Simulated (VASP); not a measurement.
# SnO (P4/nmm) in VASP: further runs

SnO is run at these levels: PBE, PBEsol; tasks: vibrations by perturbation theory, G0W0 quasiparticle levels, electric field gradients.

All numbers are computed with VASP 6.6.1; they aren't measurements. Logs are shortened: lines on timing, memory, paths and dates and some standing lists are left out, and cuts for length are marked.

## Step 1: The cell of the first run

The structure is tetragonal, space group P4/nmm (No. 129). Conventional cell: a = 3.814 Å, b = 3.814 Å, c = 4.887 Å, α = 90.00°, β = 90.00°, γ = 90.00°. Within 2.9 Å of Sn (site symmetry 4mm) lie 4 O at 2.23 Å. Within 2.9 Å of O (site symmetry -4m2) lie 4 Sn at 2.23 Å and 4 O at 2.70 Å.

## Step 2: Vibrations by perturbation theory, PBE

INCAR

```
SYSTEM = SnO
  PREC = Accurate
  ENCUT = 520
  EDIFF = 1E-8
  ISMEAR = 0
  SIGMA = 0.01
  LREAL = .False.
  LASPH = .True.
  NELM = 60
  ALGO = Normal
  ISIF = 2
  LWAVE = .False.
  LCHARG = .False.
  GGA = PE
  IBRION = 8
  NSW = 1
  LEPSILON = .True.
```

KPOINTS

```
Automatic mesh
0
Gamma
  6 6 5
  0 0 0
```

POSCAR

```
SnO
1.0
    3.8136952200      0.0000000000      0.0000000000
    0.0000000000      3.8136952200      0.0000000000
    0.0000000000      0.0000000000      4.8869133000
Sn O
2 2
Direct
    0.5000000000      0.0000000000      0.7646261400
    0.0000000000      0.5000000000      0.2353738600
    0.0000000000      0.0000000000      0.0000000000
    0.5000000000      0.5000000000      0.0000000000
```

Potentials or basis: VASP PAW PBE potentials, release 64 (Sn_d, O).

Launch:

```sh
cat potpaw_PBE.64/Sn_d/POTCAR potpaw_PBE.64/O/POTCAR > POTCAR
mpirun -np 1 vasp_std > vasp.out
```

OUTCAR:

```text
SYSTEM = SnO
   PREC = Accurate
   ENCUT = 520
   EDIFF = 1E-8
   ISMEAR = 0
   LREAL = .False.
   LASPH = .True.
   NELM = 60
   ISIF = 2
   GGA = PE
   IBRION = 8
   NSW = 1
   LEPSILON = .True.

 ion  position               nearest neighbor table
   1  0.500  0.000  0.765-   3 2.23   4 2.23   4 2.23   3 2.23   2 3.54   2 3.54   2 3.54   2 3.54
                             2 3.74   2 3.74   2 3.74   2 3.74
   2  0.000  0.500  0.235-   3 2.23   4 2.23   3 2.23   4 2.23   1 3.54   1 3.54   1 3.54   1 3.54
                             1 3.74   1 3.74   1 3.74   1 3.74
   3  0.000  0.000  0.000-   1 2.23   2 2.23   2 2.23   1 2.23
   4  0.500  0.500  0.000-   1 2.23   2 2.23   1 2.23   2 2.23

  LATTYP: Found a simple tetragonal cell.
 ALAT       =     3.8136952200
 C/A-ratio  =     1.2814116016

  Lattice vectors:

 A1 = (   3.8136952200,   0.0000000000,   0.0000000000)
 A2 = (   0.0000000000,   3.8136952200,   0.0000000000)
 A3 = (   0.0000000000,   0.0000000000,   4.8869133000)

Analysis of symmetry for initial positions (statically):
=====================================================================
 Subroutine PRICEL returns:
 Original cell was already a primitive cell.

 Routine SETGRP: Setting up the symmetry group for a
 simple tetragonal supercell.

 Subroutine GETGRP returns: Found 16 space group operations
 (whereof  8 operations were pure point group operations)
 out of a pool of 16 trial point group operations.

The static configuration has the point symmetry D_2d.
 The point group associated with its full space group is D_4h.

Analysis of symmetry for dynamics (positions and initial velocities):
=====================================================================
 Subroutine PRICEL returns:
 Original cell was already a primitive cell.

 Routine SETGRP: Setting up the symmetry group for a
 simple tetragonal supercell.

 Subroutine GETGRP returns: Found 16 space group operations
 (whereof  8 operations were pure point group operations)
 out of a pool of 16 trial point group operations.

The dynamic configuration has the point symmetry D_2d.
 The point group associated with its full space group is D_4h.

 Subroutine INISYM returns: Found 16 space group operations
 (whereof  8 operations are pure point group operations),
 and found     1 'primitive' translations

----------------------------------------------------------------------------------------

                                     Primitive cell

  volume of cell :      71.0766

  direct lattice vectors                    reciprocal lattice vectors
     3.813695220  0.000000000  0.000000000     0.262212878  0.000000000  0.000000000
     0.000000000  3.813695220  0.000000000     0.000000000  0.262212878  0.000000000
     0.000000000  0.000000000  4.886913300     0.000000000  0.000000000  0.204628144

  length of vectors
     3.813695220  3.813695220  4.886913300     0.262212878  0.262212878  0.204628144

  position of ions in fractional coordinates (direct lattice)
     0.500000000  0.000000000  0.764626140
     0.000000000  0.500000000  0.235373860
     0.000000000  0.000000000  0.000000000
     0.500000000  0.500000000  0.000000000

  ion indices of the primitive-cell ions
   primitive index   ion index
                 1           1
                 2           2
                 3           3
                 4           4

----------------------------------------------------------------------------------------

 KPOINTS: Automatic mesh

Automatic generation of k-mesh.
 Grid dimensions read from file:
 generate k-points for:    6    6    5
[... 803 lines left out ...]
  ---------------------------------------------------
  ---------------------------------------------------
  free energy    TOTEN  =        -1.55000790 eV

  energy without entropy =       -1.55000790

------------------------ aborting loop because EDIFF is reached ----------------------------------------

--------------------------------------- Ionic step        2  -------------------------------------------

------------------------ aborting loop because EDIFF is reached ----------------------------------------

--------------------------------------- Ionic step        3  -------------------------------------------

------------------------ aborting loop because EDIFF is reached ----------------------------------------

 PIEZOELECTRIC TENSOR FIELD DIRECTION 3  (e Angst)
 -----------------------------------------------------------------------------
    -0.00221  0.00000  0.00000           ( -0.00002  0.00000  0.00000)
     0.00000 -0.00221  0.00000           (  0.00000 -0.00002  0.00000)
     0.00000  0.00000  0.01669           (  0.00000  0.00000 -0.00000)

 PIEZOELECTRIC TENSOR FIELD DIRECTION 3  (C/m^2)
 -----------------------------------------------------------------------------
    -0.00050  0.00000  0.00000
     0.00000 -0.00050  0.00000
     0.00000  0.00000  0.00376

[... ionic steps 4 to 9 ...]

--------------------------------------- Ionic step       10  -------------------------------------------

------------------------ aborting loop because EDIFF is reached ----------------------------------------

[... ionic steps 11 to 11 ...]

--------------------------------------- Ionic step       12  -------------------------------------------

 Free energy of the ion-electron system (eV)
  ---------------------------------------------------
  ---------------------------------------------------
  free energy    TOTEN  =        -0.37358604 eV

  energy without entropy =       -0.37358604

------------------------ aborting loop because EDIFF is reached ----------------------------------------

 INTERNAL STRAIN TENSOR  FOR ION    3  DIRECTION 3   (eV/Angst):
 -----------------------------------------------------------------------------
    -7.43886  0.00000  0.00000
     0.00000  7.40148  0.00000
     0.00000  0.00000  0.02629

 MACROSCOPIC STATIC DIELECTRIC TENSOR (including local field effects in DFT)
 ------------------------------------------------------
           8.155435     0.000000     0.000000
           0.000000     8.155435     0.000000
           0.000000     0.000000     7.015225
 ------------------------------------------------------

 PIEZOELECTRIC TENSOR (including local field effects)  for field in x, y, z        (e  Angst)
          XX          YY          ZZ          XY          YZ          ZX
  --------------------------------------------------------------------------------
  x     0.00000    -0.00000     0.00000     0.00000     0.00000     0.00000
  y     0.00000     0.00000    -0.00000     0.00000     0.00000     0.00000
  z     0.00000     0.00000     0.00000     0.00000     0.00000     0.00000

 PIEZOELECTRIC TENSOR (including local field effects)  for field in x, y, z        (C/m^2)
          XX          YY          ZZ          XY          YZ          ZX
  --------------------------------------------------------------------------------
  x     0.00000    -0.00000     0.00000     0.00000     0.00000     0.00000
  y     0.00000     0.00000    -0.00000     0.00000     0.00000     0.00000
  z     0.00000     0.00000     0.00000     0.00000     0.00000     0.00000

 BORN EFFECTIVE CHARGES (including local field effects) (in |e|, cummulative output)
 ---------------------------------------------------------------------------------
 ion    1
    1     3.09488     0.00000    -0.00000
    2     0.00000     3.09488     0.00000
    3     0.00000     0.00000     2.90528
 ion    2
    1     3.09488     0.00000     0.00000
    2     0.00000     3.09488     0.00000
    3     0.00000     0.00000     2.90528
 ion    3
    1    -3.09488     0.00000     0.00000
    2     0.00000    -3.09488     0.00000
    3     0.00000     0.00000    -2.90528
 ion    4
    1    -3.09488     0.00000     0.00000
    2     0.00000    -3.09488     0.00000
    3     0.00000     0.00000    -2.90528

 INTERNAL STRAIN TENSOR FOR ION    4 for displacements in x,y,z  (eV/Angst):
          X           Y           Z          XY          YZ          ZX
  --------------------------------------------------------------------------------
  x     0.00000     0.00000     0.00000     0.00000     0.00000     4.61314
  y     0.00000     0.00000     0.00000     0.00000    -4.12397     0.00000
  z     7.42017    -7.42017     0.00000     0.00000     0.00000     0.00000

 SECOND DERIVATIVES (NOT SYMMETRIZED)
 ------------------------------------
               1X          1Y          1Z          2X          2Y          2Z          3X          3Y          3Z          4X          4Y          4Z
  1X    -5.045746    0.000000    0.000000    1.111721    0.000000    0.000000    3.108647    0.000000    0.000000    0.825377    0.000000    0.000000
  1Y     0.000000   -5.045746    0.000000    0.000000    1.111721    0.000000    0.000000    0.825377    0.000000    0.000000    3.108647    0.000000
  1Z     0.000000    0.000000  -13.435278    0.000000    0.000000    5.970522    0.000000    0.000000    3.732378    0.000000    0.000000    3.732378
  2X     1.111721    0.000000    0.000000   -5.045746    0.000000    0.000000    0.825377    0.000000    0.000000    3.108647    0.000000    0.000000
  2Y     0.000000    1.111721    0.000000    0.000000   -5.045746    0.000000    0.000000    3.108647    0.000000    0.000000    0.825377    0.000000
  2Z     0.000000    0.000000    5.970522    0.000000    0.000000  -13.435278    0.000000    0.000000    3.732378    0.000000    0.000000    3.732378
  3X     3.105047    0.000000    0.000000    0.841741    0.000000    0.000000   -8.332518    0.000000    0.000000    4.385730    0.000000    0.000000
  3Y     0.000000    0.841741    0.000000    0.000000    3.105047    0.000000    0.000000   -8.332518    0.000000    0.000000    4.385730    0.000000
  3Z     0.000000    0.000000    3.736941    0.000000    0.000000    3.736941    0.000000    0.000000   -7.299579    0.000000    0.000000   -0.174302
  4X     0.841741    0.000000    0.000000    3.105047    0.000000    0.000000    4.385730    0.000000    0.000000   -8.332518    0.000000    0.000000
  4Y     0.000000    3.105047    0.000000    0.000000    0.841741    0.000000    0.000000    4.385730    0.000000    0.000000   -8.332518    0.000000
  4Z     0.000000    0.000000    3.736941    0.000000    0.000000    3.736941    0.000000    0.000000   -0.174302    0.000000    0.000000   -7.299579

 Eigenvectors and eigenvalues of the dynamical matrix
 ----------------------------------------------------

   1 f  =   13.970038 THz    87.776336 2PiTHz  465.990298 cm-1    57.775408 meV
             X         Y         Z           dx          dy          dz
      1.906848  0.000000  3.736662     0.009051   -0.048440    0.000000
      0.000000  1.906848  1.150252    -0.009051    0.048440    0.000000
      0.000000  0.000000  0.000000    -0.129557   -0.693388    0.000000
      1.906848  1.906848  0.000000     0.129557    0.693388   -0.000000
[... 71 lines left out ...]
  12 f/i=    0.004328 THz     0.027192 2PiTHz    0.144355 cm-1     0.017898 meV
             X         Y         Z           dx          dy          dz
      1.906848  0.000000  3.736662    -0.663909    0.002800   -0.000000
      0.000000  1.906848  1.150252    -0.663909    0.002800   -0.000000
      0.000000  0.000000  0.000000    -0.243345    0.001026   -0.000000
      1.906848  1.906848  0.000000    -0.243345    0.001026   -0.000000

--------------------------------------------------------------------------------------------------------

 MACROSCOPIC STATIC DIELECTRIC TENSOR IONIC CONTRIBUTION
 ------------------------------------------------------
          12.377012     0.000000     0.000000
           0.000000    12.377012     0.000000
           0.000000     0.000000     5.753944
 ------------------------------------------------------

 ELASTIC MODULI CONTR FROM IONIC RELAXATION (kBar)
 Direction    XX          YY          ZZ          XY          YZ          ZX
 --------------------------------------------------------------------------------
 XX        -685.6029     11.1354   -506.7705      0.0000     -0.0000     -0.0000
 YY          11.1354   -685.6029   -506.7705      0.0000     -0.0000     -0.0000
 ZZ        -506.7705   -506.7705   -761.5382      0.0000     -0.0000     -0.0000
 XY           0.0000      0.0000      0.0000      0.0000      0.0000      0.0000
 YZ          -0.0000     -0.0000     -0.0000      0.0000   -265.2055      0.0000
 ZX          -0.0000     -0.0000     -0.0000      0.0000      0.0000   -344.9565
 --------------------------------------------------------------------------------

 PIEZOELECTRIC TENSOR IONIC CONTR  for field in x, y, z        (C/m^2)
          XX          YY          ZZ          XY          YZ          ZX
  --------------------------------------------------------------------------------
  x    -0.00000    -0.00000    -0.00000     0.00000     0.00000    -0.00000
  y     0.00000     0.00000     0.00000     0.00000     0.00000     0.00000
  z    -0.00000     0.00000     0.00000     0.00000    -0.00000     0.00000
```

It took 21 min on 1 thread of Intel Xeon 8259CL, shared host; peak memory 0.45 GiB.

Results:

```yaml
Electronic_dielectric_tensor_diagonal: 8.16, 8.16, 7.02
Born_charges_mean_of_the_diagonal: Sn +3.03; O -3.03 e
Highest_phonon_frequency_at_Γ_LO-TO_splitting_left_out: 466 cm⁻¹
```

Phonon frequencies in cm⁻¹ (negative: imaginary):
| q point | frequencies |
| --- | --- |
| (0.000, 0.000, 0.000) | 0 0 0 115 115 211 276 276 348 380 466 466 |

Electronic dielectric tensor:
```
8.16 0.00 0.00
0.00 8.16 0.00
0.00 0.00 7.02
```

Born effective charge tensors (e):
atom 1, Sn
```
3.09 0.00 0.00
0.00 3.09 0.00
0.00 0.00 2.91
```
atom 2, Sn
```
3.09 0.00 0.00
0.00 3.09 0.00
0.00 0.00 2.91
```
atom 3, O
```
-3.09  0.00  0.00
 0.00 -3.09  0.00
 0.00  0.00 -2.91
```
atom 4, O
```
-3.09  0.00  0.00
 0.00 -3.09  0.00
 0.00  0.00 -2.91
```

Caveat: the cell stands under pressure or tension, which shifts response properties; spin-orbit coupling is left out, which moves the levels of the heavy elements.

## Step 3: Vibrations by perturbation theory, PBEsol

INCAR

```
SYSTEM = SnO
PREC = Accurate ; ENCUT = 600
EDIFF = 1E-8 ; ISMEAR = 0
SIGMA = 0.01 ; LREAL = .FALSE.
LASPH = .TRUE. ; NELM = 120
ALGO = Normal ; ISIF = 2
LWAVE = .FALSE. ; LCHARG = .FALSE.
GGA = PS ; IBRION = 8
NSW = 1 ; LEPSILON = .TRUE.
GGA_COMPAT = .FALSE.
```

KPOINTS

```
Automatic mesh
0
G
  6 6 5
  0 0 0
```

POSCAR is that of step 2.

Potentials or basis: VASP PAW PBE potentials, release 64 (Sn_d, O).

Launch:

```sh
cat potpaw_PBE.64/Sn_d/POTCAR potpaw_PBE.64/O/POTCAR > POTCAR
mpirun -np 1 vasp_std > vasp.out
```

OUTCAR:

```text
SYSTEM = SnO
   PREC = Accurate
   ENCUT = 600
   EDIFF = 1E-8
   ISMEAR = 0
   LREAL = .FALSE.
   LASPH = .TRUE.
   NELM = 120
   ISIF = 2
   GGA = PS
   IBRION = 8
   NSW = 1
   LEPSILON = .TRUE.

 ion  position               nearest neighbor table
   1  0.500  0.000  0.765-   3 2.23   4 2.23   4 2.23   3 2.23   2 3.54   2 3.54   2 3.54   2 3.54
                             2 3.74   2 3.74   2 3.74   2 3.74
   2  0.000  0.500  0.235-   3 2.23   4 2.23   3 2.23   4 2.23   1 3.54   1 3.54   1 3.54   1 3.54
[... 1083 lines left out ...]
      1.906848  0.000000  3.736662    -0.106721    0.654969   -0.000000
      0.000000  1.906848  1.150252    -0.106721    0.654969   -0.000000
      0.000000  0.000000  0.000000    -0.039270    0.241006   -0.000000
      1.906848  1.906848  0.000000    -0.039270    0.241006   -0.000000

--------------------------------------------------------------------------------------------------------

 MACROSCOPIC STATIC DIELECTRIC TENSOR IONIC CONTRIBUTION
 ------------------------------------------------------
          13.155071    -0.000000     0.000000
          -0.000000    13.155071    -0.000000
           0.000000    -0.000000     5.920214
 ------------------------------------------------------

 ELASTIC MODULI CONTR FROM IONIC RELAXATION (kBar)
 Direction    XX          YY          ZZ          XY          YZ          ZX
 --------------------------------------------------------------------------------
 XX        -617.1152    -21.3041   -504.4998      0.0000      0.0000     -0.0000
 YY         -21.3041   -617.1152   -504.4998      0.0000      0.0000     -0.0000
 ZZ        -504.4998   -504.4998   -797.3445      0.0000      0.0000     -0.0000
 XY           0.0000      0.0000      0.0000      0.0000      0.0000      0.0000
 YZ           0.0000      0.0000      0.0000      0.0000   -249.9266     -0.0000
 ZX          -0.0000     -0.0000     -0.0000      0.0000     -0.0000   -330.6022
 --------------------------------------------------------------------------------

 PIEZOELECTRIC TENSOR IONIC CONTR  for field in x, y, z        (C/m^2)
          XX          YY          ZZ          XY          YZ          ZX
  --------------------------------------------------------------------------------
  x     0.00000    -0.00000     0.00000     0.00000     0.00000     0.00000
  y    -0.00000    -0.00000    -0.00000     0.00000    -0.00000    -0.00000
  z    -0.00000     0.00000     0.00000     0.00000    -0.00000    -0.00000
```

OSZICAR:

```text
N       E                     dE             d eps       ncg     rms          rms(c)
DAV:   1     0.417288041753E+03    0.41729E+03   -0.22415E+04  1448   0.277E+03
DAV:   2     0.334147316549E+02   -0.38387E+03   -0.37824E+03  1520   0.609E+02
DAV:   3    -0.252561740162E+02   -0.58671E+02   -0.57987E+02  1808   0.200E+02
[... 239 lines left out ...]
RMM:   8    -0.371523220685E+00   -0.52595E-05    0.99856E-08  4264   0.153E-03    0.175E-04
RMM:   9    -0.371523856081E+00   -0.63540E-06   -0.28614E-07  4153   0.521E-04    0.820E-05
RMM:  10    -0.371523648872E+00    0.20721E-06   -0.27272E-08  4378   0.212E-04    0.280E-05
RMM:  11    -0.371523753956E+00   -0.10508E-06   -0.24140E-07  4349   0.978E-05    0.763E-06
RMM:  12    -0.371523751429E+00    0.25263E-08   -0.46347E-08  4466   0.463E-05    0.293E-06
 Linear response finished
```

stdout:

```text
POSCAR found type information on POSCAR SnO
 POSCAR found :  2 types and       4 ions
 scaLAPACK will be used
 -----------------------------------------------------------------------------
|                                                                             |
[... 105 lines left out ...]
 onal to |phi(0)> (-1.151197913574764E-004,3.121981839715460E-014)
 LRF_COMMUTATOR internal error: the vector H(1)-e(1) S(1) |phi(0)> is not orthog
 onal to |phi(0)> (1.151197904186996E-004,-2.352285033424550E-015)
 LRF_COMMUTATOR internal error: the vector H(1)-e(1) S(1) |phi(0)> is not orthog
 onal to |phi(0)> (-1.249156343829938E-004,-4.916032858570674E-014)
 LRF_COMMUTATOR internal error: the vector H(1)-e(1) S(1) |phi(0)> is not orthog
 onal to |phi(0)> (1.249156347257196E-004,-4.903195904848445E-015)
 LRF_COMMUTATOR internal error: the vector H(1)-e(1)
```

Run time: 19 min. Hardware: 1 thread of AMD EPYC 7R43 (Zen 3), shared host; peak memory 0.52 GiB.

What came out:

```
Electronic dielectric tensor (diagonal)                 : 8.31, 8.31, 7.18
Born charges (mean of the diagonal)                     : Sn +3.03; O -3.03 e
Highest phonon frequency at Γ, LO-TO splitting left out : 455 cm⁻¹
```

Phonon frequencies in cm⁻¹ (negative: imaginary):
```csv
q point,frequencies
"(0.000, 0.000, 0.000)",0 0 0 113 113 208 267 267 345 374 455 455
```

Electronic dielectric tensor:
```
8.31 0.00 0.00
0.00 8.31 0.00
0.00 0.00 7.18
```

Born effective charge tensors (e):
atom 1, Sn
```
3.09 0.00 0.00
0.00 3.09 0.00
0.00 0.00 2.90
```
atom 2, Sn
```
3.09 0.00 0.00
0.00 3.09 0.00
0.00 0.00 2.90
```
atom 3, O
```
-3.09  0.00  0.00
 0.00 -3.09  0.00
 0.00  0.00 -2.90
```
atom 4, O
```
-3.09  0.00  0.00
 0.00 -3.09  0.00
 0.00  0.00 -2.90
```

Caveat: spin-orbit coupling is left out, which moves the levels of the heavy elements.

(Continued in part 2 of 2.)
